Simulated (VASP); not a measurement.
Set up this calculation in VASP 6.6.1, as the native input.

* Task: single point
* Functional: PBE
* Potentials or basis: VASP PAW PBE potentials, release 64 (Al, N)
* Cutoff: 600 eV
* k mesh: 2 × 2 × 2
* Occupations: gaussian, width 0.02 eV
* Spin: no spin polarisation
* Dipole correction: no
* Further INCAR settings: LREAL = Auto; ALGO = Normal; EDIFF = 1e-06; NBANDS = 86

The structure of AlN lies in POSCAR:

```
AlN
1.0
    3.1302036258     -5.4216717179      0.0000000000
    3.1302036258      5.4216717179      0.0000000000
    0.0000000000      0.0000000000     10.0360387592
Al N
16 16
Direct
    0.6669623016      0.3343957655      0.2498179893
    0.6670454625      0.3343863787      0.7498233783
    0.1669076210      0.3342225563      0.2498185302
    0.1669245692      0.3343791237      0.7499021535
    0.6669176762      0.8342798107      0.2499091620
    0.6669674170      0.8343240710      0.7499436352
    0.1669421738      0.8343152656      0.2498374025
    0.1670125359      0.8343906167      0.7498434421
    0.3335829689      0.1676660586      0.4998865909
    0.3335895297      0.1676033791      0.9998437356
    0.8336269141      0.1676675506      0.4998496740
    0.8335627237      0.1676276345      0.9998578438
    0.3336289692      0.6676148000      0.4998374770
    0.3336025492      0.6676599550      0.9998608662
    0.8336515303      0.6676824341      0.4998800026
    0.8336255582      0.6676199810      0.9998274949
    0.6669565069      0.3343610279      0.4407538582
    0.6669249218      0.3342453673      0.9407613233
    0.1669486889      0.3342856923      0.4407250805
    0.1668777386      0.3342637677      0.9407714812
    0.6669308599      0.8343045498      0.4407868329
    0.6669237905      0.8342642273      0.9406672605
    0.1669443351      0.8343036669      0.4407333665
    0.1669310533      0.8342238611      0.9407651240
    0.3336382359      0.1676302358      0.1907459344
    0.3336324869      0.1676620083      0.6908228415
    0.8335509290      0.1675855232      0.1907286998
    0.8336829119      0.1676696147      0.6907427750
    0.3335947526      0.6676111195      0.1907786618
    0.3336646423      0.6676602432      0.6907607829
    0.8336038518      0.6677141845      0.1907074990
    0.8337371831      0.6676618526      0.6907538784
```

These files were run (other wordings do the same):

INCAR

```
PREC = Accurate
ENCUT = 600
EDIFF = 1E-6
ISMEAR = 0
SIGMA = 0.02
LREAL = Auto
LASPH = T
NELM = 120
ALGO = Normal
ISIF = 2
LWAVE = F
LCHARG = T
GGA = PE
LELF = T
LVHAR = T
NBANDS = 86
GGA_COMPAT = F
```

KPOINTS

```
Automatic mesh
0
Gamma
  2 2 2
```

Potentials or basis: VASP PAW PBE potentials, release 64 (Al, N).

The run is started by

```console
$ cat potpaw_PBE.64/Al/POTCAR potpaw_PBE.64/N/POTCAR > POTCAR
$ mpirun -np 1 vasp_std > vasp.out
```

Results of the run:

```
Pressure               : -0.4 GPa
Largest force          : 0.024 eV/Å
Band gap on the k mesh : 4.04 eV
```

Caveat: the k points lie up to 0.58 Å⁻¹ apart.

Run time: 9.5 min on 1 thread of Oxide Virtual Turin-like Processor, on a shared host, peak memory 0.5 GiB.
